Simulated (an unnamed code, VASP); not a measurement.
## Two plane-wave programs on NaAg2I3

```xyz
6
Lattice="7.7549 0.0000 0.0000 -3.8774 6.7159 0.0000 0.0000 0.0000 4.4867" Properties=species:S:1:pos:R:3 pbc="T T T"
Na    0.0000    0.0000    2.2433
Ag    0.0000    4.4773   -0.0105
Ag    3.8774    2.2386    4.4971
I     3.8774    0.0000    2.2433
I    -1.9387    3.3580    2.2433
I     1.9387    3.3580    2.2433
```

Alike in both runs: functional PBE; k mesh 6 × 6 × 2; occupations gaussian, width 0.1 eV; no spin polarisation.

The unnamed code relaxed the structure, and its values are those at the end. VASP's run is a single point on that final structure, the one shown.

|  | VASP | unnamed code |
| --- | --- | --- |
| version | VASP 6.6.1 | unnamed code |
| potentials or method | VASP PAW PBE potentials, release 64 (Na_pv, Ag, I) | scalar-relativistic, plane waves, PAW |
| plane-wave cutoff (eV) | 520 | 420 |
| valence electrons in the cell | 50 | 98 |

|  | VASP | unnamed code | unnamed code less VASP |
| --- | --- | --- | --- |
| gap on the k mesh at the Fermi level (eV) | none | none | - |
| pressure (GPa) | 0.1 | 0.1 | +0.02 |

A gap of «none» marks a metal or a gap that the smearing closes. VASP's potentials hold 50 valence electrons a cell and the unnamed code's 98, so a difference there can come from the potentials and not from the codes.

The k mesh is coarse, so the values compare programs but aren't converged. Neither program's run includes spin-orbit coupling.

Time and hardware:

- unnamed code: 203 s of wall time on 1 thread of an Arm Neoverse V2, started by `dft run input.yaml --threads 1 --pin off --max-ram 2560MiB --backend cpu --events-out ev --progress --plain --runs-dir out`.

Each run was timed once on a shared host, so it is rough. The unnamed code's time covers its whole relaxation, of 23 steps. The unnamed code was a development build.
